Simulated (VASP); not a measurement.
# B3As4 (P-3m1) in VASP: single point with PBE

Aim: the single point of B3As4 with PBE.

Everything below comes from runs of VASP 6.6.1. Logs are shortened: lines on timing, memory, paths and dates and some standing lists are left out, and cuts for length are marked.

### Step 1. The cell of the first run

Symmetry: P-3m1, No. 164, trigonal system. The conventional cell has a = 3.386 Å, b = 3.386 Å, c = 22.483 Å, α = 90.00°, β = 90.00°, γ = 120.00°. B (site symmetry 3m) has 1 B at 1.79 Å and 3 As at 2.06 Å within 2.4 Å. B (site symmetry 3m) has 1 B at 1.79 Å and 3 As at 2.10 Å within 2.4 Å. Within 2.3 Å of B (site symmetry 3m) lie 1 B at 1.74 Å and 3 As at 2.08 Å. Within 3.4 Å of As (site symmetry 3m) lie 9 As at 2.48 to 3.39 Å. Within 2.7 Å of As (site symmetry 3m) lie 3 B at 2.06 Å. As (site symmetry 3m) has 3 B at 2.10 Å within 2.8 Å. As (site symmetry 3m) has 3 B at 2.08 Å within 2.8 Å.

### Step 2. Single point, PBE

The input, INCAR:

```
SYSTEM = B3As4
  PREC = Accurate
  ENCUT = 500
  EDIFF = 1E-6
  ISMEAR = 0
  SIGMA = 0.1
  LREAL = .False.
  LASPH = .True.
  NELM = 120
  ALGO = Normal
  ISIF = 2
  LWAVE = .False.
  LCHARG = .False.
  GGA = PE
  NBANDS = 42
  GGA_COMPAT = .False.
```

The input, KPOINTS:

```
Automatic mesh
0
Gamma
  6 6 1
  0 0 0
```

The input, POSCAR:

```
B3As4
1.0
    3.3863538420      0.0000000000      0.0000000000
   -1.6931769210      2.9326684534      0.0000000000
    0.0000000000      0.0000000000     22.4833662664
B As
6 8
Direct
    0.6666666667      0.3333333333      0.8022700873
    0.6666666667      0.3333333333      0.7225992558
    0.0000000000      0.0000000000      0.4613572811
    0.0000000000      0.0000000000      0.5386427189
    0.3333333333      0.6666666667      0.1977299127
    0.3333333333      0.6666666667      0.2774007442
    0.3333333333      0.6666666667      0.0338803941
    0.6666666667      0.3333333333      0.9661196059
    0.0000000000      0.0000000000      0.8307402763
    0.3333333333      0.6666666667      0.6887094296
    0.3333333333      0.6666666667      0.4295600994
    0.6666666667      0.3333333333      0.5704399006
    0.0000000000      0.0000000000      0.1692597237
    0.6666666667      0.3333333333      0.3112905704
```

Potentials or basis: VASP PAW PBE potentials, release 64 (B, As).

Launch:

```sh
> cat potpaw_PBE.64/B/POTCAR potpaw_PBE.64/As/POTCAR > POTCAR
> mpirun -np 1 vasp_std > vasp.out
```

OUTCAR:

```text
SYSTEM = B3As4
   PREC = Accurate
   ENCUT = 500
   EDIFF = 1E-6
   ISMEAR = 0
   LREAL = .False.
   LASPH = .True.
   NELM = 120
   ISIF = 2
   GGA = PE

 ion  position               nearest neighbor table
   1  0.667  0.333  0.802-   2 1.79   9 2.06   9 2.06   9 2.06
   2  0.667  0.333  0.723-   1 1.79  10 2.10  10 2.10  10 2.10
   3  0.000  0.000  0.461-   4 1.74  11 2.08  11 2.08  11 2.08
   4  0.000  0.000  0.539-   3 1.74  12 2.08  12 2.08  12 2.08
   5  0.333  0.667  0.198-   6 1.79  13 2.06  13 2.06  13 2.06
   6  0.333  0.667  0.277-   5 1.79  14 2.10  14 2.10  14 2.10
   7  0.333  0.667  0.034-   8 2.48   8 2.48   8 2.48
   8  0.667  0.333  0.966-   7 2.48   7 2.48   7 2.48
   9  0.000  0.000  0.831-   1 2.06   1 2.06   1 2.06
  10  0.333  0.667  0.689-   2 2.10   2 2.10   2 2.10
  11  0.333  0.667  0.430-   3 2.08   3 2.08   3 2.08
  12  0.667  0.333  0.570-   4 2.08   4 2.08   4 2.08
  13  0.000  0.000  0.169-   5 2.06   5 2.06   5 2.06
  14  0.667  0.333  0.311-   6 2.10   6 2.10   6 2.10

  LATTYP: Found a hexagonal cell.
 ALAT       =     3.3863538420
 C/A-ratio  =     6.6394025301

  Lattice vectors:

 A1 = (   3.3863538420,   0.0000000000,   0.0000000000)
 A2 = (  -1.6931769210,   2.9326684534,   0.0000000000)
 A3 = (   0.0000000000,   0.0000000000,  22.4833662664)

Analysis of symmetry for initial positions (statically):
=====================================================================
 Subroutine PRICEL returns:
 Original cell was already a primitive cell.

 Routine SETGRP: Setting up the symmetry group for a
 hexagonal supercell.

 Subroutine GETGRP returns: Found 12 space group operations
 (whereof 12 operations were pure point group operations)
 out of a pool of 24 trial point group operations.

The static configuration has the point symmetry D_3d.

Analysis of symmetry for dynamics (positions and initial velocities):
=====================================================================
 Subroutine PRICEL returns:
 Original cell was already a primitive cell.

 Routine SETGRP: Setting up the symmetry group for a
 hexagonal supercell.

 Subroutine GETGRP returns: Found 12 space group operations
 (whereof 12 operations were pure point group operations)
 out of a pool of 24 trial point group operations.

The dynamic configuration has the point symmetry D_3d.

 Subroutine INISYM returns: Found 12 space group operations
 (whereof 12 operations are pure point group operations),
 and found     1 'primitive' translations

----------------------------------------------------------------------------------------

                                     Primitive cell

  volume of cell :     223.2835

  direct lattice vectors                    reciprocal lattice vectors
     3.386353842  0.000000000  0.000000000     0.295302868  0.170493190  0.000000000
    -1.693176921  2.932668453  0.000000000     0.000000000  0.340986380  0.000000000
     0.000000000  0.000000000 22.483366266     0.000000000  0.000000000  0.044477326

  length of vectors
     3.386353842  3.386353842 22.483366266     0.340986380  0.340986380  0.044477326

  position of ions in fractional coordinates (direct lattice)
     0.666666667  0.333333333  0.802270087
     0.666666667  0.333333333  0.722599256
     0.000000000  0.000000000  0.461357281
     0.000000000  0.000000000  0.538642719
     0.333333333  0.666666667  0.197729913
     0.333333333  0.666666667  0.277400744
     0.333333333  0.666666667  0.033880394
     0.666666667  0.333333333  0.966119606
     0.000000000  0.000000000  0.830740276
     0.333333333  0.666666667  0.688709430
     0.333333333  0.666666667  0.429560099
     0.666666667  0.333333333  0.570439901
     0.000000000  0.000000000  0.169259724
     0.666666667  0.333333333  0.311290570

  ion indices of the primitive-cell ions
   primitive index   ion index
                 1           1
                 2           2
                 3           3
                 4           4
                 5           5
                 6           6
                 7           7
                 8           8
                 9           9
                10          10
                11          11
                12          12
                13          13
                14          14

----------------------------------------------------------------------------------------

 KPOINTS: Automatic mesh

Automatic generation of k-mesh.
 Grid dimensions read from file:
 generate k-points for:    6    6    1

 Generating k-lattice:

  Cartesian coordinates                     Fractional coordinates (reciprocal lattice)
     0.049217145  0.028415532  0.000000000     0.166666667 -0.000000000  0.000000000
     0.000000000  0.056831063  0.000000000     0.000000000  0.166666667  0.000000000
     0.000000000  0.000000000  0.044477326     0.000000000  0.000000000  1.000000000

  Length of vectors
     0.056831063  0.056831063  0.044477326

  Shift w.r.t. Gamma in fractional coordinates (k-lattice)
     0.000000000  0.000000000  0.000000000

 Subroutine IBZKPT returns following result:
 ===========================================

 Found      7 irreducible k-points:

 Following reciprocal coordinates:
            Coordinates               Weight
  0.000000  0.000000  0.000000      1.000000
  0.166667  0.000000  0.000000      6.000000
  0.333333  0.000000  0.000000      6.000000
  0.500000  0.000000  0.000000      3.000000
  0.166667  0.166667  0.000000      6.000000
  0.333333  0.166667  0.000000     12.000000
  0.333333  0.333333  0.000000      2.000000
   k-points           NKPTS =      7   k-points in BZ     NKDIM =      7   number of bands    NBANDS=     42
   number of dos      NEDOS =    301   number of ions     NIONS =     14
   total plane-waves  NPLWV = 131712
   dimension x,y,z NGX =    28 NGY =   28 NGZ =  168
   dimension x,y,z NGXF=    56 NGYF=   56 NGZF=  336
   ions per type =               6   8
   NGX,Y,Z   is equivalent  to a cutoff of  13.75, 13.75, 12.42 a.u.
   NGXF,Y,Z  is equivalent  to a cutoff of  27.49, 27.49, 24.84 a.u.
 SYSTEM =  B3As4
   PREC   = accura    normal or accurate (medium, high low for compatibility)
   ISTART =      0    job   : 0-new  1-cont  2-samecut
   ICHARG =      2    charge: 1-file 2-atom 10-const
   ISPIN  =      1    spin polarized calculation?
   LNONCOLLINEAR =      F non collinear calculations
   LSORBIT =      F    spin-orbit coupling
   LASPH  =      T    aspherical Exc in radial PAW
   ENCUT  =  500.0 eV  36.75 Ry    6.06 a.u.   6.17  6.17 40.99*2*pi/ulx,y,z
   NELM   =    120;   NELMIN=  2; NELMDL= -5     # of ELM steps
   EDIFF  = 0.1E-05   stopping-criterion for ELM
   LREAL  =      F    real-space projection
   EDIFFG = 0.1E-04   stopping-criterion for IOM
   NSW    =      0    number of steps for IOM
   IBRION =     -1    ionic relax: 0-MD 1-quasi-New 2-CG
   NFREE  =      0    steps in history (QN), initial steepest desc. (CG)
   ISIF   =      2    stress and relaxation
   ISYM   =      2    0-nonsym 1-usesym 2-fastsym
   POTIM  = 0.5000    time-step for ionic-motion
   TEBEG  =    0.0;   TEEND  =   0.0 temperature during run
   PSTRESS=    0.0 pullay stress
   NELECT =      58.0000    total number of electrons
   NUPDOWN=      -1.0000    fix difference up-down
   EMIN   =  10.00;   EMAX   =-10.00  energy-range for DOS
   EFERMI =   0.00;   METHOD = LEGACY
   ISMEAR =     0;   SIGMA  =   0.10  broadening in eV -4-tet -1-fermi 0-gaus
   EFERMI_NEDOS =   21; number of points for ismear=-14 and -15
   IALGO  =     38    algorithm
   IMIX   =      4    mixing-type and parameters
     AMIX     =   0.40;   BMIX     =  1.00
     AMIX_MAG =   1.60;   BMIX_MAG =  1.00
  volume/ion in A,a.u.               =      15.95       107.63
  Fermi-wavevector in a.u.,A,eV,Ry     =   1.044557  1.973926 14.845294  1.091098
  Thomas-Fermi vector in A             =   2.179314
   LORBIT       =      0    0 simple, 1 ext, 2 COOP (PROOUT), +10 PAW based schemes
   GGA     = PE    functional components
   LHFCALC =     F    Hartree Fock is set to
   AEXX    =    0.0000 exact exchange contribution
   IVDW    =     0    specifies the selected vdW correction
   LEPSILON=     F    determine dielectric tensor
   LRPA    =     F    only Hartree local field effects (RPA)
 non-spin polarized calculation
 Gauss-broadening in eV      SIGMA  =   0.10
  energy-cutoff  :      500.00
  volume of cell :      223.28
 maximum number of plane-waves:      5685
 NGX is ok and might be reduce to    28

 number of electron      58.0000000 magnetization

 Free energy of the ion-electron system (eV)
  ---------------------------------------------------
  ext. energy  EPLUGINS =         0.00000000
  ---------------------------------------------------
  free energy    TOTEN  =       -73.38398129 eV

  energy without entropy =      -73.34850806  energy(sigma->0) =      -73.36624468

 E-fermi :   4.5617     XC(G=0): -10.1499

 val. band max:        4.5482287615   @ k =   0.1667   0.0000   0.0000
 cond. band min:       4.6684288790   @ k =   0.3333   0.1667   0.0000
 fundamental gap:      0.1202001175
 Fermi energy:         4.5616697494

 k-point     1 :       0.0000    0.0000    0.0000
  band No.  band energies     occupation
      1     -10.0990      2.00000
      2      -9.5694      2.00000
      3      -9.3578      2.00000
      4      -9.1725      2.00000
      5      -8.4448      2.00000
      6      -7.9902      2.00000
[... 297 lines left out ...]
     40      11.1920      0.00000
     41      11.1920      0.00000
 [bands above 41 left out]

------------------------ aborting loop because EDIFF is reached ----------------------------------------

  FORCE on cell =-STRESS in cart. coord.  units (eV):
  Direction    XX          YY          ZZ          XY          YZ          ZX
  --------------------------------------------------------------------------------------
  -------------------------------------------------------------------------------------
  Total        1.2266443      1.2266443     -0.8133760      0.0000000      0.0000000      0.0000000
  in kB        8.8018223      8.8018223     -5.8364031      0.0000000      0.0000000      0.0000000
  external PRESSURE =       3.9224138 kB  Pullay stress =       0.0000000 kB

 VOLUME and BASIS-vectors are now :
 -----------------------------------------------------------------------------
  energy-cutoff  :      500.00
  volume of cell :      223.28
      direct lattice vectors                 reciprocal lattice vectors
     3.386353842  0.000000000  0.000000000     0.295302868  0.170493190  0.000000000
    -1.693176921  2.932668453  0.000000000     0.000000000  0.340986380  0.000000000
     0.000000000  0.000000000 22.483366266     0.000000000  0.000000000  0.044477326

 POSITION                                       TOTAL-FORCE (eV/Angst)
 -----------------------------------------------------------------------------------
      1.69318      0.97756     18.03773        -0.000000     -0.000000     -0.177027
      1.69318      0.97756     16.24646        -0.000000     -0.000000      0.343192
      0.00000      0.00000     10.37286         0.000000     -0.000000      0.015869
      0.00000      0.00000     12.11050        -0.000000      0.000000     -0.015869
     -0.00000      1.95511      4.44563        -0.000000      0.000000      0.177027
     -0.00000      1.95511      6.23690         0.000000     -0.000000     -0.343192
     -0.00000      1.95511      0.76175        -0.000000     -0.000000     -0.092956
      1.69318      0.97756     21.72162         0.000000      0.000000      0.092956
      0.00000      0.00000     18.67784         0.000000      0.000000     -0.038909
     -0.00000      1.95511     15.48451         0.000000     -0.000000     -0.075489
     -0.00000      1.95511      9.65796         0.000000      0.000000     -0.148422
      1.69318      0.97756     12.82541        -0.000000     -0.000000      0.148422
      0.00000      0.00000      3.80553        -0.000000     -0.000000      0.038909
      1.69318      0.97756      6.99886        -0.000000      0.000000      0.075489
 -----------------------------------------------------------------------------------
    total drift:                                0.000000      0.000000     -0.000000

  FREE ENERGIE OF THE ION-ELECTRON SYSTEM (eV)
  ---------------------------------------------------
  free  energy   TOTEN  =       -73.3839812888 eV

  energy  without entropy=      -73.3485080633  energy(sigma->0) =      -73.36624468
```

Run time: 83 s. Hardware: 1 thread of Intel Xeon 8481C, shared host; peak memory 0.36 GiB.

Results:

- Free energy: -73.3840 eV
- Pressure: 0.4 GPa
- Largest force: 0.343 eV/Å
- Band gap on the k mesh: zero (bands 29 and 30 overlap by 1.23 eV)

Forces in eV/Å, atoms in the order of the input:
```
B    0.000  0.000 -0.177
B    0.000  0.000  0.343
B    0.000  0.000  0.016
B    0.000  0.000 -0.016
B    0.000  0.000  0.177
B    0.000  0.000 -0.343
As   0.000  0.000 -0.093
As   0.000  0.000  0.093
As   0.000  0.000 -0.039
As   0.000  0.000 -0.075
As   0.000  0.000 -0.148
As   0.000  0.000  0.148
As   0.000  0.000  0.039
As   0.000  0.000  0.075
```

Caveat: this functional lacks dispersion, which binds layers or chains, so the pressure and a relaxed spacing across them are unreliable.

The gap in the log of VASP goes by the Fermi energy; the results here count the filled bands.